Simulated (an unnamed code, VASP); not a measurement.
One calculation of AlN, two programs

File INCAR:

```
PREC     = Accurate       # precision mode
ENCUT    = 520            # plane-wave cutoff, eV
EDIFF    = 1E-7           # SCF threshold, eV
ISMEAR   = 0              # smearing method
SIGMA    = 0.05           # smearing width, eV
LREAL    = F              # projectors in reciprocal space
LASPH    = T              # aspherical terms in the spheres
NELM     = 60             # most SCF steps
ALGO     = Normal         # electronic algorithm
ISIF     = 2              # what is computed and relaxed
LWAVE    = F              # write WAVECAR
LCHARG   = F              # write CHGCAR
GGA      = CA             # functional
NBANDS   = 26             # bands
```

The input KPOINTS:

```
regular mesh
0
Gamma
  8 6 4
```

Contents of POSCAR:

```
AlN
1.0
   -1.6378403119      2.8368226349      0.0000000000
    0.0000000000      0.0000000000      4.1006264518
    4.9135209358      2.8368226349      0.0000000000
Al N
4 4
Direct
    0.3915073870      0.7500000000      0.2314484045
    1.0000000000      0.7500000000      0.6666666667
    0.0000000000      0.2500000000      0.3333333333
    0.5000000000      0.2500000000      0.8333333333
    0.5000000000      0.2500000000      0.1666666667
    1.0000000000      0.2500000000      0.6666666667
    0.0000000000      0.7500000000      0.3333333333
    0.5000000000      0.7500000000      0.8333333333
```

Input for the unnamed code:

```yaml
crystal:
  lattice:
    - [-1.6378403119, 2.8368226349, 0.0]
    - [0.0, 0.0, 4.1006264518]
    - [4.9135209358, 2.8368226349, 0.0]
  atoms:
    - { symbol: Al, position: [0.391507387, 0.75, 0.2314484045] }
    - { symbol: Al, position: [1.0, 0.75, 0.6666666667] }
    - { symbol: Al, position: [0.0, 0.25, 0.3333333333] }
    - { symbol: Al, position: [0.5, 0.25, 0.8333333333] }
    - { symbol: "N", position: [0.5, 0.25, 0.1666666667] }
    - { symbol: "N", position: [1.0, 0.25, 0.6666666667] }
    - { symbol: "N", position: [0.0, 0.75, 0.3333333333] }
    - { symbol: "N", position: [0.5, 0.75, 0.8333333333] }
basis:
  ecutwfc: 420
kpoints:
  mp_grid: { grid: [8, 6, 4] }
hamiltonian:
  xc: lda
  pseudopotentials: { kind: paw, paw: { folder: soft_1 } }
scf:
  occupations: { method: gaussian, width: 0.05 }
output:
  forces: true
  stress: true
  eigenvalues: true
```

Alike in both runs: task single point; functional LDA; k mesh 8 × 6 × 4; occupations gaussian, width 0.05 eV; no spin polarisation.

|  | VASP | unnamed code |
| --- | --- | --- |
| version | VASP 6.6.1 | unnamed code |
| potentials or method | VASP PAW LDA potentials, release 64 (Al, N), cutoff 520 eV | scalar-relativistic, plane waves, PAW |
| valence electrons in the cell | 32 | 32 |

```csv
,VASP,unnamed code,unnamed code less VASP
gap on the k mesh at the Fermi level (eV),2.97,2.97,+0.003
least direct gap on the mesh (eV),2.97,2.97,+0.003
pressure (GPa),19.1,18.3,-0.83
"traceless stress, the component that is largest in VASP (GPa)",-30.78,-30.37,+0.410
rms of the force components (eV/Å),6.839,6.772,-0.0672
```

LDA's correlation is that of Perdew and Zunger in VASP and of Perdew and Wang (1992) in the unnamed code. Atom by atom the forces differ by 0.068 eV/Å (rms over components).

Cost of the runs:

|  | unnamed code | VASP |
| --- | --- | --- |
| wall time | 11 s | not given |
| run on | 2 threads | 1 core |
| processor | Arm Neoverse N1 | Intel Xeon Platinum 8375C (Ice Lake) |
| launch command | `dft run input.yaml --threads 2 --pin off --max-ram 4096MiB --backend cpu --events-out ev --progress --plain --runs-dir out` | `mpirun -np 1 vasp_std > vasp.out` |

Each run was timed once on a host shared with other jobs, which can slow it. A time includes anything else that the run computed. The unnamed code was a development build. These times show the scale of the cost.
